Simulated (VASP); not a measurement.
# LuN (v.cut) in VASP: single point with PBEsol

Aim: the single point of LuN (v.cut) with PBEsol.

All numbers are computed with VASP 6.6.1; they aren't measurements. Logs are shortened: lines on timing, memory, paths and dates and some standing lists are left out, and cuts for length are marked.

## 1. The cell of the first run

The cell holds a slab with vacuum, 16 atoms: a = 3.325 Å, b = 4.702 Å, c = 25.636 Å, α = 90.00°, β = 90.00°, γ = 90.00°.

## 2. Single point, PBEsol

INCAR reads:

```
SYSTEM = LuN
ALGO = Normal
DIPOL = 0.5 0.5 0.500
EDIFF = 1E-6
ENCUT = 520
GGA = PS
IDIPOL = 3
ISIF = 2
ISMEAR = 0
LASPH = .True.
LCHARG = .False.
LDIPOL = .True.
LREAL = Auto
LWAVE = .False.
NBANDS = 134
NELM = 100
PREC = Accurate
SIGMA = 0.03
```

KPOINTS reads:

```
k-points
0
Gamma
  8 6 1
  0 0 0
```

POSCAR reads:

```
LuN
1.0
    3.3246360705      0.0000000000      0.0000000000
    0.0000000000      4.7017454809      0.0000000000
    0.0000000000      0.0000000000     25.6362249076
Lu N
8 8
Direct
    0.0000000000      0.0000000000      0.2730511230
    0.5000000000      0.5000000000      0.3378920010
    0.0000000000      1.0000000000      0.4027367483
    0.5000000000      0.5000000000      0.4675776264
    0.0000000000      1.0000000000      0.5324223736
    0.5000000000      0.5000000000      0.5972632517
    0.0000000000      0.0000000000      0.6621079990
    0.5000000000      0.5000000000      0.7269488770
    0.0000000000      0.5000000000      0.2730511230
    0.5000000000      0.0000000000      0.3378920010
    0.0000000000      0.5000000000      0.4027367483
    0.5000000000      1.0000000000      0.4675776264
    0.0000000000      0.5000000000      0.5324223736
    0.5000000000      0.0000000000      0.5972632517
    0.0000000000      0.5000000000      0.6621079990
    0.5000000000      1.0000000000      0.7269488770
```

Potentials or basis: VASP PAW PBE potentials, release 64 (Lu, N).

Launch:

```bash
> cat potpaw_PBE.64/Lu/POTCAR potpaw_PBE.64/N/POTCAR > POTCAR
> mpirun -np 1 vasp_std > vasp.out
```

OUTCAR:

```text
SYSTEM = LuN
   EDIFF = 1E-6
   ENCUT = 520
   GGA = PS
   ISIF = 2
   ISMEAR = 0
   LASPH = .True.
   LREAL = Auto
   NELM = 100
   PREC = Accurate

 ion  position               nearest neighbor table
   1  0.000  0.000  0.273-  10 2.35  10 2.35   9 2.35   9 2.35   2 3.32   2 3.32   2 3.32   2 3.32
                             3 3.32
   2  0.500  0.500  0.338-   9 2.35   9 2.35  10 2.35  10 2.35  11 2.35  11 2.35   1 3.32   1 3.32
                             1 3.32   1 3.32   4 3.32   3 3.32   3 3.32   3 3.32   3 3.32
   3  0.000  0.000  0.403-  12 2.35  12 2.35  11 2.35  11 2.35  10 2.35  10 2.35   4 3.32   4 3.32
                             4 3.32   4 3.32   5 3.32   1 3.32   2 3.32   2 3.32   2 3.32   2 3.32
   4  0.500  0.500  0.468-  11 2.35  11 2.35  12 2.35  12 2.35  13 2.35  13 2.35   3 3.32   3 3.32
                             3 3.32   3 3.32   6 3.32   2 3.32   5 3.32   5 3.32   5 3.32   5 3.32
   5  0.000  0.000  0.532-  14 2.35  14 2.35  13 2.35  13 2.35  12 2.35  12 2.35   6 3.32   6 3.32
                             6 3.32   6 3.32   3 3.32   7 3.32   4 3.32   4 3.32   4 3.32   4 3.32
   6  0.500  0.500  0.597-  13 2.35  13 2.35  14 2.35  14 2.35  15 2.35  15 2.35   5 3.32   5 3.32
                             5 3.32   5 3.32   8 3.32   4 3.32   7 3.32   7 3.32   7 3.32   7 3.32
   7  0.000  0.000  0.662-  16 2.35  16 2.35  15 2.35  15 2.35  14 2.35  14 2.35   8 3.32   8 3.32
                             8 3.32   8 3.32   5 3.32   6 3.32   6 3.32   6 3.32   6 3.32
   8  0.500  0.500  0.727-  15 2.35  15 2.35  16 2.35  16 2.35   7 3.32   7 3.32   7 3.32   7 3.32
                             6 3.32
   9  0.000  0.500  0.273-   2 2.35   2 2.35   1 2.35   1 2.35
  10  0.500  0.000  0.338-   1 2.35   1 2.35   2 2.35   2 2.35   3 2.35   3 2.35
  11  0.000  0.500  0.403-   4 2.35   4 2.35   3 2.35   3 2.35   2 2.35   2 2.35
  12  0.500  0.000  0.468-   3 2.35   3 2.35   4 2.35   4 2.35   5 2.35   5 2.35
  13  0.000  0.500  0.532-   6 2.35   6 2.35   5 2.35   5 2.35   4 2.35   4 2.35
  14  0.500  0.000  0.597-   5 2.35   5 2.35   6 2.35   6 2.35   7 2.35   7 2.35
  15  0.000  0.500  0.662-   8 2.35   8 2.35   7 2.35   7 2.35   6 2.35   6 2.35
  16  0.500  0.000  0.727-   7 2.35   7 2.35   8 2.35   8 2.35

  LATTYP: Found a simple orthorhombic cell.
 ALAT       =     3.3246360705
 B/A-ratio  =     1.4142135804
 C/A-ratio  =     7.7109868160

  Lattice vectors:

 A1 = (   3.3246360705,   0.0000000000,   0.0000000000)
 A2 = (   0.0000000000,   4.7017454809,   0.0000000000)
 A3 = (   0.0000000000,   0.0000000000,  25.6362249076)

Analysis of symmetry for initial positions (statically):
=====================================================================
 Subroutine PRICEL returns:
 Original cell was already a primitive cell.

 Routine SETGRP: Setting up the symmetry group for a
 simple orthorhombic supercell.

 Subroutine GETGRP returns: Found  8 space group operations
 (whereof  4 operations were pure point group operations)
 out of a pool of  8 trial point group operations.

The static configuration has the point symmetry C_2v.
 The point group associated with its full space group is D_2h.

Analysis of symmetry for dynamics (positions and initial velocities):
=====================================================================
 Subroutine PRICEL returns:
 Original cell was already a primitive cell.

 Routine SETGRP: Setting up the symmetry group for a
 simple orthorhombic supercell.

 Subroutine GETGRP returns: Found  8 space group operations
 (whereof  4 operations were pure point group operations)
 out of a pool of  8 trial point group operations.

The dynamic configuration has the point symmetry C_2v.
 The point group associated with its full space group is D_2h.

 Subroutine INISYM returns: Found  8 space group operations
 (whereof  4 operations are pure point group operations),
 and found     1 'primitive' translations

----------------------------------------------------------------------------------------

                                     Primitive cell

  volume of cell :     400.7350

  direct lattice vectors                    reciprocal lattice vectors
     3.324636070  0.000000000  0.000000000     0.300784801  0.000000000  0.000000000
     0.000000000  4.701745481  0.000000000     0.000000000  0.212686970  0.000000000
     0.000000000  0.000000000 25.636224908     0.000000000  0.000000000  0.039007303

  length of vectors
     3.324636070  4.701745481 25.636224908     0.300784801  0.212686970  0.039007303

  position of ions in fractional coordinates (direct lattice)
     0.000000000  0.000000000  0.273051123
[... 51 lines left out ...]
     0.037598100  0.035447828  0.039007303

  Shift w.r.t. Gamma in fractional coordinates (k-lattice)
     0.000000000  0.000000000  0.000000000

 Subroutine IBZKPT returns following result:
 ===========================================

 Found     20 irreducible k-points:

 Following reciprocal coordinates:
            Coordinates               Weight
  0.000000  0.000000  0.000000      1.000000
  0.125000  0.000000  0.000000      2.000000
  0.250000  0.000000  0.000000      2.000000
  0.375000  0.000000  0.000000      2.000000
  0.500000  0.000000  0.000000      1.000000
  0.000000  0.166667  0.000000      2.000000
[... 12 lines left out ...]
  0.375000  0.500000  0.000000      2.000000
  0.500000  0.500000  0.000000      1.000000
   k-points           NKPTS =     20   k-points in BZ     NKDIM =     20   number of bands    NBANDS=    134
   number of dos      NEDOS =    301   number of ions     NIONS =     16
   total plane-waves  NPLWV = 193536
   dimension x,y,z NGX =    28 NGY =   36 NGZ =  192
   dimension x,y,z NGXF=    56 NGYF=   72 NGZF=  384
   ions per type =               8   8
   NGX,Y,Z   is equivalent  to a cutoff of  14.00, 12.73, 12.45 a.u.
   NGXF,Y,Z  is equivalent  to a cutoff of  28.00, 25.46, 24.90 a.u.
 SYSTEM =  LuN
   PREC   = accura    normal or accurate (medium, high low for compatibility)
   ISTART =      0    job   : 0-new  1-cont  2-samecut
   ICHARG =      2    charge: 1-file 2-atom 10-const
   ISPIN  =      1    spin polarized calculation?
   LNONCOLLINEAR =      F non collinear calculations
   LSORBIT =      F    spin-orbit coupling
   LASPH  =      T    aspherical Exc in radial PAW
   ENCUT  =  520.0 eV  38.22 Ry    6.18 a.u.   6.18  8.74 47.67*2*pi/ulx,y,z
   NELM   =    100;   NELMIN=  2; NELMDL= -5     # of ELM steps
   EDIFF  = 0.1E-05   stopping-criterion for ELM
   LREAL  =      T    real-space projection
   EDIFFG = 0.1E-04   stopping-criterion for IOM
   NSW    =      0    number of steps for IOM
   IBRION =     -1    ionic relax: 0-MD 1-quasi-New 2-CG
   NFREE  =      0    steps in history (QN), initial steepest desc. (CG)
   ISIF   =      2    stress and relaxation
   ISYM   =      2    0-nonsym 1-usesym 2-fastsym
   POTIM  = 0.5000    time-step for ionic-motion
   TEBEG  =    0.0;   TEEND  =   0.0 temperature during run
   PSTRESS=    0.0 pullay stress
   NELECT =     240.0000    total number of electrons
   NUPDOWN=      -1.0000    fix difference up-down
   EMIN   =  10.00;   EMAX   =-10.00  energy-range for DOS
   EFERMI =   0.00;   METHOD = LEGACY
   ISMEAR =     0;   SIGMA  =   0.03  broadening in eV -4-tet -1-fermi 0-gaus
   EFERMI_NEDOS =   21; number of points for ismear=-14 and -15
   IALGO  =     38    algorithm
   IMIX   =      4    mixing-type and parameters
     AMIX     =   0.40;   BMIX     =  1.00
     AMIX_MAG =   1.60;   BMIX_MAG =  1.00
  volume/ion in A,a.u.               =      25.05       169.02
  Fermi-wavevector in a.u.,A,eV,Ry     =   1.379938  2.607704 25.908595  1.904228
  Thomas-Fermi vector in A             =   2.504861
   LORBIT       =      0    0 simple, 1 ext, 2 COOP (PROOUT), +10 PAW based schemes
   GGA     = PS    functional components
   LHFCALC =     F    Hartree Fock is set to
   AEXX    =    0.0000 exact exchange contribution
   IVDW    =     0    specifies the selected vdW correction
   LEPSILON=     F    determine dielectric tensor
   LRPA    =     F    only Hartree local field effects (RPA)
 non-spin polarized calculation
 Gauss-broadening in eV      SIGMA  =   0.03
  energy-cutoff  :      520.00
  volume of cell :      400.74
 maximum number of plane-waves:     10830
 NGX is ok and might be reduce to    28
   NGX = 13   NGY = 17   NGZ = 95

 dipolmoment           0.000000      0.000000     -0.000000 electrons x Angstroem

 number of electron     239.9999926 magnetization

 dipolmoment           0.000000      0.000000      0.000000 electrons x Angstroem

 Free energy of the ion-electron system (eV)
  ---------------------------------------------------
  ext. energy  EPLUGINS =         0.00000000
  ---------------------------------------------------
  free energy    TOTEN  =      -133.31006206 eV

  energy without entropy =     -133.30869373  energy(sigma->0) =     -133.30937789

 E-fermi :   0.6462     XC(G=0):  -7.4629

 val. band max:        0.6426618918   @ k =   0.0000   0.0000   0.0000
 cond. band min:       0.6732490742   @ k =   0.0000   0.0000   0.0000
 fundamental gap:      0.0305871823
 Fermi energy:         0.6462133816

 k-point     1 :       0.0000    0.0000    0.0000
  band No.  band energies     occupation
      1     -55.3691      2.00000
      2     -55.3691      2.00000
      3     -54.2811      2.00000
      4     -54.2783      2.00000
      5     -54.1358      2.00000
      6     -54.1011      2.00000
[... 2689 lines left out ...]
    131       5.0033      0.00000
    132       5.0033      0.00000
 [bands above 132 left out]

------------------------ aborting loop because EDIFF is reached ----------------------------------------

 vacuum level on the upper side and lower side of the slab       (xc-potential included)        -0.208        -0.208

  FORCE on cell =-STRESS in cart. coord.  units (eV):
  Direction    XX          YY          ZZ          XY          YZ          ZX
  --------------------------------------------------------------------------------------
  -------------------------------------------------------------------------------------
  Total        3.1415663    -12.7833344     -6.1656831      0.0000000      0.0000000      0.0000000
  in kB       12.5602854    -51.1090057    -24.6509965      0.0000000      0.0000000      0.0000000
  external PRESSURE =     -21.0665723 kB  Pullay stress =       0.0000000 kB

 VOLUME and BASIS-vectors are now :
 -----------------------------------------------------------------------------
  energy-cutoff  :      520.00
  volume of cell :      400.74
      direct lattice vectors                 reciprocal lattice vectors
     3.324636070  0.000000000  0.000000000     0.300784801  0.000000000  0.000000000
     0.000000000  4.701745481  0.000000000     0.000000000  0.212686970  0.000000000
     0.000000000  0.000000000 25.636224908     0.000000000  0.000000000  0.039007303

 POSITION                                       TOTAL-FORCE (eV/Angst)
 -----------------------------------------------------------------------------------
      0.00000      0.00000      7.00000         0.000000      0.000000      1.281771
      1.66232      2.35087      8.66228         0.000000      0.000000     -1.427090
      0.00000      0.00000     10.32465         0.000000      0.000000      0.435684
      1.66232      2.35087     11.98693         0.000000      0.000000     -0.133773
      0.00000      0.00000     13.64930         0.000000      0.000000      0.133773
      1.66232      2.35087     15.31158         0.000000      0.000000     -0.435684
[... 8 lines left out ...]
      0.00000      2.35087     16.97395         0.000000      0.000000      1.361634
      1.66232      0.00000     18.63622         0.000000      0.000000     -0.979101
 -----------------------------------------------------------------------------------
    total drift:                                0.000000      0.000000      0.000000

  FREE ENERGIE OF THE ION-ELECTRON SYSTEM (eV)
  ---------------------------------------------------
  free  energy   TOTEN  =      -133.3100620550 eV

  energy  without entropy=     -133.3086937252  energy(sigma->0) =     -133.30937789

 vacuum level on the upper side and lower side of the slab         3.459         3.459
```

It took 45 min on 1 thread of AMD EPYC 9R14 (Zen 4), shared host; peak memory 0.86 GiB.

What came out:

```yaml
Free_energy: -133.3101 eV
Largest_force: 1.427 eV/Å
Band_gap_on_the_k_mesh: zero (band 120 reaches 0.67 eV, above the bottom of band 121 at 0.63 eV)
```

Forces in eV/Å, atoms in the order of the input:
```
Lu   0.000  0.000  1.282
Lu   0.000  0.000 -1.427
Lu   0.000  0.000  0.436
Lu   0.000  0.000 -0.134
Lu   0.000  0.000  0.134
Lu   0.000  0.000 -0.436
Lu   0.000  0.000  1.427
Lu   0.000  0.000 -1.282
N    0.000  0.000  0.979
N    0.000  0.000 -1.362
N    0.000  0.000  0.258
N    0.000  0.000 -0.254
N    0.000  0.000  0.254
N    0.000  0.000 -0.258
N    0.000  0.000  1.362
N    0.000  0.000 -0.979
```

Levels at points of the mesh, in eV from the Fermi level:
```
           k point  band 118  band 119  band 120  band 121  band 122  band 123
(0.00, 0.00, 0.00)     -0.35      0.00      0.03      0.14      0.73      0.84
(0.50, 0.00, 0.00)     -0.87     -0.74     -0.74     -0.01     -0.01      0.94
(0.00, 0.50, 0.00)     -1.19     -0.41     -0.41      0.58      0.58      1.15
(0.50, 0.50, 0.00)     -2.15     -1.49     -1.49      1.73      1.73      3.62
```

Caveat: the PAW data sets were made with another functional, which shifts forces and pressure a little; spin-orbit coupling is left out, which moves the levels of the heavy elements.
